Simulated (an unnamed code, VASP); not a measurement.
MoSe3 in VASP and in the unnamed code

```
Mo Se
1.0
     6.69061    0.00000    0.00000
    -3.34531    5.79424    0.00000
     0.00000    0.00000    3.00556
Mo Se
1 3
Direct
  0.00000 0.00000 0.00000
  0.29920 0.00000 0.50000
  0.00000 0.29920 0.50000
  0.70080 0.70080 0.50000
```

Alike in both runs: task relaxation of cell and atoms; functional PBE; k mesh 6 × 6 × 12; occupations gaussian, width 0.1 eV; no spin polarisation.

```csv
,VASP,unnamed code
version,VASP 6.6.1,unnamed code
potentials or method,"VASP PAW PBE potentials, release 64 (Mo_sv, Se)","scalar-relativistic, plane waves, PAW"
plane-wave cutoff (eV),600,420
valence electrons in the cell,32,62
```

VASP gave:

| Property | Result |
| --- | --- |
| gap on the k mesh at the Fermi level, each at its own relaxed structure (eV) | none |
| relaxed volume (Å³/atom) | 29.17 |
| relaxed length of the cell vector where the two differ most in proportion (Å) | 6.694 |

Problem. Estimate the unnamed code's values.

Solution. gap on the k mesh at the Fermi level, each at its own relaxed structure (eV): none; relaxed volume (Å³/atom): 29.21; relaxed length of the cell vector where the two differ most in proportion (Å): 6.700.

A gap of «none» marks a metal or a gap that the smearing closes. VASP's potentials hold 32 valence electrons a cell and the unnamed code's 62, so a difference there can come from the potentials and not from the codes.

Time and hardware:

- unnamed code: 52 s of wall time on 3 threads of an Arm Neoverse V1, started by `dft run input.yaml --threads 3 --pin off --max-ram 7680MiB --backend cpu --events-out ev --progress --plain --runs-dir out`.

Each run was timed once on a host shared with other jobs, which can slow it. The unnamed code's time covers its whole relaxation, of 7 steps. The unnamed code was a development build. These times show the scale of the cost.
